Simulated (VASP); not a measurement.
# Ta (P1) in VASP: single point with PBEsol

Aim: the single point of Ta with PBEsol.

Program: VASP 6.6.1. These are calculated values, not measurements. Logs are shortened: lines on timing, memory, paths and dates and some standing lists are left out, and cuts for length are marked.

## 1. The cell of the first run

The typed cell holds 4 atoms: a = 2.883 Å, b = 2.836 Å, c = 10.315 Å, α = 90.42°, β = 89.63°, γ = 120.10°.

## 2. Single point, PBEsol (atoms moved at random and the cell strained at random)

INCAR reads:

```
SYSTEM = Ta
  ALGO = Fast
  EDIFF = 1E-6
  ENCUT = 520
  GGA = PS
  ISIF = 2
  ISMEAR = 0
  LASPH = .TRUE.
  LCHARG = .FALSE.
  LREAL = .FALSE.
  LWAVE = .FALSE.
  NBANDS = 30
  NELM = 100
  PREC = Accurate
  SIGMA = 0.15
```

KPOINTS reads:

```
k-points
0
G
  12 12 4
  0 0 0
```

POSCAR reads:

```
Ta
1.0
    2.8826438776      0.0112800706      0.0092818427
   -1.4315531111      2.4476665041     -0.0105710897
    0.0329674058     -0.0243213103     10.3151441459
Ta
4
Direct
    0.7098471327      0.3710856529      0.3763423247
    0.6276546625      0.3160096292      0.8673223938
    0.3250248750      0.6606387113      0.1262528942
    0.3374733298      0.6522660066      0.6300823873
```

Potentials or basis: VASP PAW PBE potentials, release 64 (Ta_pv).

Launch:

```
$ cat potpaw_PBE.64/Ta_pv/POTCAR > POTCAR
$ mpirun -np 1 vasp_std > vasp.out
```

OUTCAR:

```text
SYSTEM = Ta
   EDIFF = 1E-6
   ENCUT = 520
   GGA = PS
   ISIF = 2
   ISMEAR = 0
   LASPH = .TRUE.
   LREAL = .FALSE.
   NELM = 100
   PREC = Accurate

 ion  position               nearest neighbor table
   1  0.710  0.371  0.376-   3 3.00   4 3.06   4 3.07   3 3.09   3 3.11   4 3.16
   2  0.628  0.316  0.867-   4 2.91   4 2.93   4 3.02   3 3.10   3 3.13   3 3.19
   3  0.325  0.661  0.126-   1 3.00   1 3.09   2 3.10   1 3.11   2 3.13   2 3.19
   4  0.337  0.652  0.630-   2 2.91   2 2.93   2 3.02   1 3.06   1 3.07   1 3.16

  LATTYP: Found a triclinic cell.
 ALAT       =     2.8551855162
 B/A-ratio  =     1.7471089997
 C/A-ratio  =     3.7397503093
 COS(alpha) =     0.0001402988
 COS(beta)  =     0.1284530213
 COS(gamma) =     0.8680160094

  Lattice vectors:

 A1 = (  -1.4510907665,  -2.4589465747,   0.0012892470)
 A2 = (  -4.3337346441,  -2.4702266453,  -0.0079925957)
 A3 = (   1.3985857053,  -2.4233451938, -10.3045730562)

Analysis of symmetry for initial positions (statically):
=====================================================================
 Subroutine PRICEL returns:
 Original cell was already a primitive cell.

 Routine SETGRP: Setting up the symmetry group for a
 triclinic supercell.

 Subroutine GETGRP returns: Found  1 space group operations
 (whereof  1 operations were pure point group operations)
 out of a pool of  2 trial point group operations.

The static configuration has the point symmetry C_1 .

Analysis of symmetry for dynamics (positions and initial velocities):
=====================================================================
 Subroutine PRICEL returns:
 Original cell was already a primitive cell.

 Routine SETGRP: Setting up the symmetry group for a
 triclinic supercell.

 Subroutine GETGRP returns: Found  1 space group operations
 (whereof  1 operations were pure point group operations)
 out of a pool of  2 trial point group operations.

The dynamic configuration has the point symmetry C_1 .

 Subroutine INISYM returns: Found  1 space group operations
 (whereof  1 operations are pure point group operations),
 and found     1 'primitive' translations

----------------------------------------------------------------------------------------

                                     Primitive cell

  volume of cell :      72.9465

  direct lattice vectors                    reciprocal lattice vectors
     2.882643878  0.011280071  0.009281843     0.346113669  0.202426863 -0.000628899
    -1.431553111  2.447666504 -0.010571090    -0.001598176  0.407621847  0.000966209
     0.032967406 -0.024321310 10.315144146    -0.000313080  0.000235587  0.096946396

  length of vectors
     2.882680891  2.835582369 10.315225501     0.400963467  0.407626125  0.096947188

  position of ions in fractional coordinates (direct lattice)
     0.709847133  0.371085653  0.376342325
     0.627654662  0.316009629  0.867322394
     0.325024875  0.660638711  0.126252894
     0.337473330  0.652266007  0.630082387

  ion indices of the primitive-cell ions
   primitive index   ion index
                 1           1
                 2           2
                 3           3
                 4           4

----------------------------------------------------------------------------------------

 KPOINTS: k-points

Automatic generation of k-mesh.
 Grid dimensions read from file:
 generate k-points for:   12   12    4

 Generating k-lattice:

  Cartesian coordinates                     Fractional coordinates (reciprocal lattice)
     0.028842806  0.016868905 -0.000052408     0.083333333 -0.000000000  0.000000000
    -0.000133181  0.033968487  0.000080517     0.000000000  0.083333333  0.000000000
    -0.000078270  0.000058897  0.024236599     0.000000000  0.000000000  0.250000000

  Length of vectors
     0.033413622  0.033968844  0.024236797

  Shift w.r.t. Gamma in fractional coordinates (k-lattice)
     0.000000000  0.000000000  0.000000000

 Subroutine IBZKPT returns following result:
 ===========================================

 Found    292 irreducible k-points:

 Following reciprocal coordinates:
            Coordinates               Weight
  0.000000  0.000000  0.000000      1.000000
  0.083333  0.000000 -0.000000      2.000000
  0.166667  0.000000 -0.000000      2.000000
  0.250000  0.000000 -0.000000      2.000000
  0.333333  0.000000 -0.000000      2.000000
  0.416667  0.000000 -0.000000      2.000000
[... 16 lines left out ...]
  0.250000  0.166667 -0.000000      2.000000
  0.333333  0.166667 -0.000000      2.000000
 [... further k-points ...]
   k-points           NKPTS =    292   k-points in BZ     NKDIM =    292   number of bands    NBANDS=     30
   number of dos      NEDOS =    301   number of ions     NIONS =      4
   total plane-waves  NPLWV =  46080
   dimension x,y,z NGX =    24 NGY =   24 NGZ =   80
   dimension x,y,z NGXF=    48 NGYF=   48 NGZF=  160
   ions per type =               4
   NGX,Y,Z   is equivalent  to a cutoff of  13.84, 14.07, 12.89 a.u.
   NGXF,Y,Z  is equivalent  to a cutoff of  27.68, 28.14, 25.79 a.u.
 SYSTEM =  Ta
   PREC   = accura    normal or accurate (medium, high low for compatibility)
   ISTART =      0    job   : 0-new  1-cont  2-samecut
   ICHARG =      2    charge: 1-file 2-atom 10-const
   ISPIN  =      1    spin polarized calculation?
   LNONCOLLINEAR =      F non collinear calculations
   LSORBIT =      F    spin-orbit coupling
   LASPH  =      T    aspherical Exc in radial PAW
   ENCUT  =  520.0 eV  38.22 Ry    6.18 a.u.   5.36  5.27 19.18*2*pi/ulx,y,z
   NELM   =    100;   NELMIN=  2; NELMDL= -5     # of ELM steps
   EDIFF  = 0.1E-05   stopping-criterion for ELM
   LREAL  =      F    real-space projection
   EDIFFG = 0.1E-04   stopping-criterion for IOM
   NSW    =      0    number of steps for IOM
   IBRION =     -1    ionic relax: 0-MD 1-quasi-New 2-CG
   NFREE  =      0    steps in history (QN), initial steepest desc. (CG)
   ISIF   =      2    stress and relaxation
   ISYM   =      2    0-nonsym 1-usesym 2-fastsym
   POTIM  = 0.5000    time-step for ionic-motion
   TEBEG  =    0.0;   TEEND  =   0.0 temperature during run
   PSTRESS=    0.0 pullay stress
   NELECT =      44.0000    total number of electrons
   NUPDOWN=      -1.0000    fix difference up-down
   EMIN   =  10.00;   EMAX   =-10.00  energy-range for DOS
   EFERMI =   0.00;   METHOD = LEGACY
   ISMEAR =     0;   SIGMA  =   0.15  broadening in eV -4-tet -1-fermi 0-gaus
   EFERMI_NEDOS =   21; number of points for ismear=-14 and -15
   IALGO  =     68    algorithm
   IMIX   =      4    mixing-type and parameters
     AMIX     =   0.40;   BMIX     =  1.00
     AMIX_MAG =   1.60;   BMIX_MAG =  1.00
  volume/ion in A,a.u.               =      18.24       123.07
  Fermi-wavevector in a.u.,A,eV,Ry     =   1.383219  2.613905 26.031955  1.913295
  Thomas-Fermi vector in A             =   2.507837
   LORBIT       =      0    0 simple, 1 ext, 2 COOP (PROOUT), +10 PAW based schemes
   GGA     = PS    functional components
   LHFCALC =     F    Hartree Fock is set to
   AEXX    =    0.0000 exact exchange contribution
   IVDW    =     0    specifies the selected vdW correction
   LEPSILON=     F    determine dielectric tensor
   LRPA    =     F    only Hartree local field effects (RPA)
 non-spin polarized calculation
 RMM-DIIS sequential band-by-band and
 Gauss-broadening in eV      SIGMA  =   0.15
  energy-cutoff  :      520.00
  volume of cell :       72.95
 maximum number of plane-waves:      1990
 NGX is ok and might be reduce to    24

 number of electron      44.0000001 magnetization

 Free energy of the ion-electron system (eV)
  ---------------------------------------------------
  ext. energy  EPLUGINS =         0.00000000
  ---------------------------------------------------
  free energy    TOTEN  =       -48.98761670 eV

  energy without entropy =      -48.93251236  energy(sigma->0) =      -48.96006453

 E-fermi :   5.6309     XC(G=0): -12.6461

 val. band max:        5.6272954019   @ k =   0.3333  -0.2500   0.2500
 cond. band min:       5.6312409487   @ k =  -0.1667   0.1667   0.0000
 fundamental gap:      0.0039455467
 Fermi energy:         5.6309347682

 k-point     1 :       0.0000    0.0000    0.0000
  band No.  band energies     occupation
      1     -28.8664      2.00000
      2     -28.5029      2.00000
      3     -28.3645      2.00000
      4     -27.9573      2.00000
      5     -27.8246      2.00000
      6     -27.7845      2.00000
[... 22 lines left out ...]
     29       8.6446      0.00000
     30       8.9565      0.00000

 k-point     2 :       0.0833    0.0000   -0.0000
  band No.  band energies     occupation
      1     -28.8426      2.00000
      2     -28.4947      2.00000
      3     -28.3618      2.00000
      4     -27.9624      2.00000
      5     -27.9009      2.00000
      6     -27.8516      2.00000
[... 22 lines left out ...]
     29       8.2491      0.00000
     30       8.6779      0.00000

 k-point     3 :       0.1667    0.0000   -0.0000
  band No.  band energies     occupation
      1     -28.7757      2.00000
      2     -28.4826      2.00000
      3     -28.3718      2.00000
      4     -28.1181      2.00000
      5     -28.0533      2.00000
      6     -28.0423      2.00000
[... 22 lines left out ...]
     29       7.9252      0.00000
     30       8.2365      0.00000

 k-point     4 :       0.2500    0.0000   -0.0000
  band No.  band energies     occupation
      1     -28.6812      2.00000
      2     -28.5341      2.00000
      3     -28.4877      2.00000
      4     -28.4077      2.00000
      5     -28.3177      2.00000
      6     -28.2074      2.00000
[... 616 lines left out ...]
     29       9.4940      0.00000
     30       9.8995      0.00000

 k-point    23 :       0.2500    0.1667   -0.0000
  band No.  band energies     occupation
      1     -28.7277      2.00000
      2     -28.7192      2.00000
      3     -28.6819      2.00000
      4     -28.6277      2.00000
      5     -28.4940      2.00000
      6     -28.2624      2.00000
[... 22 lines left out ...]
     29      10.2265      0.00000
     30      10.4674      0.00000

 k-point    24 :       0.3333    0.1667   -0.0000
  band No.  band energies     occupation
      1     -28.8450      2.00000
      2     -28.8367      2.00000
      3     -28.8253      2.00000
      4     -28.7307      2.00000
      5     -28.4041      2.00000
      6     -28.2751      2.00000
[... 22 lines left out ...]
     29      10.3379      0.00000
     30      10.6586      0.00000

 [... further k-points ...]

------------------------ aborting loop because EDIFF is reached ----------------------------------------

  FORCE on cell =-STRESS in cart. coord.  units (eV):
  Direction    XX          YY          ZZ          XY          YZ          ZX
  --------------------------------------------------------------------------------------
  -------------------------------------------------------------------------------------
  Total        0.3089492      0.1329370     -1.1737567     -0.3015536     -0.1875533     -0.0698613
  in kB        6.7856781      2.9197942    -25.7800818     -6.6232441     -4.1193721     -1.5344160
  external PRESSURE =      -5.3582031 kB  Pullay stress =       0.0000000 kB

 VOLUME and BASIS-vectors are now :
 -----------------------------------------------------------------------------
  energy-cutoff  :      520.00
  volume of cell :       72.95
      direct lattice vectors                 reciprocal lattice vectors
     2.882643878  0.011280071  0.009281843     0.346113669  0.202426863 -0.000628899
    -1.431553111  2.447666504 -0.010571090    -0.001598176  0.407621847  0.000966209
     0.032967406 -0.024321310 10.315144146    -0.000313080  0.000235587  0.096946396

 POSITION                                       TOTAL-FORCE (eV/Angst)
 -----------------------------------------------------------------------------------
      1.52741      0.90715      3.88469         0.062305      0.178566      0.185994
      1.38551      0.75947      8.94904        -0.082714      0.043679      1.333178
     -0.00465      1.61762      1.29835        -0.036166     -0.107804     -0.396663
      0.05983      1.58501      6.49563         0.056576     -0.114442     -1.122509
 -----------------------------------------------------------------------------------
    total drift:                                0.000001      0.000069      0.000020

  FREE ENERGIE OF THE ION-ELECTRON SYSTEM (eV)
  ---------------------------------------------------
  free  energy   TOTEN  =       -48.9876166995 eV

  energy  without entropy=      -48.9325123643  energy(sigma->0) =      -48.96006453
```

It took 5.2 min on 1 thread of Intel Xeon 6975P-C (Granite Rapids), shared host; peak memory 0.54 GiB.

What came out:

| Quantity | Value |
| --- | --- |
| Free energy | -48.9876 eV |
| Pressure | -0.5 GPa |
| Largest force | 1.336 eV/Å |
| Band gap on the k mesh | zero (bands 22 and 23 overlap by 1.38 eV) |

Forces in eV/Å, atoms in the order of the input:
```
Ta   0.062  0.179  0.186
Ta  -0.083  0.044  1.333
Ta  -0.036 -0.108 -0.397
Ta   0.057 -0.114 -1.123
```

Stress tensor (GPa, compression positive):
```
 0.68 -0.66 -0.15
-0.66  0.29 -0.41
-0.15 -0.41 -2.58
```

Levels at points of the mesh, in eV from the Fermi level:
```csv
k point,band 20,band 21,band 22,band 23,band 24,band 25
"(0.00, 0.00, 0.00)",-0.02,0.37,0.48,0.52,0.80,0.91
"(0.50, 0.00, 0.00)",-0.52,-0.40,0.38,1.10,1.58,1.64
"(0.00, 0.50, 0.00)",-0.22,-0.14,0.57,0.79,1.67,1.72
"(0.50, 0.50, 0.00)",-0.64,-0.37,0.40,1.03,1.66,1.73
"(0.00, 0.00, 0.50)",-0.48,0.33,0.39,0.75,0.77,0.85
"(0.50, 0.00, 0.50)",-2.00,0.39,0.57,1.35,1.40,1.73
"(0.00, 0.50, 0.50)",-1.90,0.53,0.62,1.19,1.44,1.74
"(0.50, 0.50, 0.50)",-2.11,0.50,0.55,1.39,1.51,1.57
```

Caveat: the cell differs from its parent crystal (atoms moved at random and the cell strained at random); the PAW data sets were made with another functional, which shifts forces and pressure a little; spin-orbit coupling is left out, which moves the levels of the heavy elements.
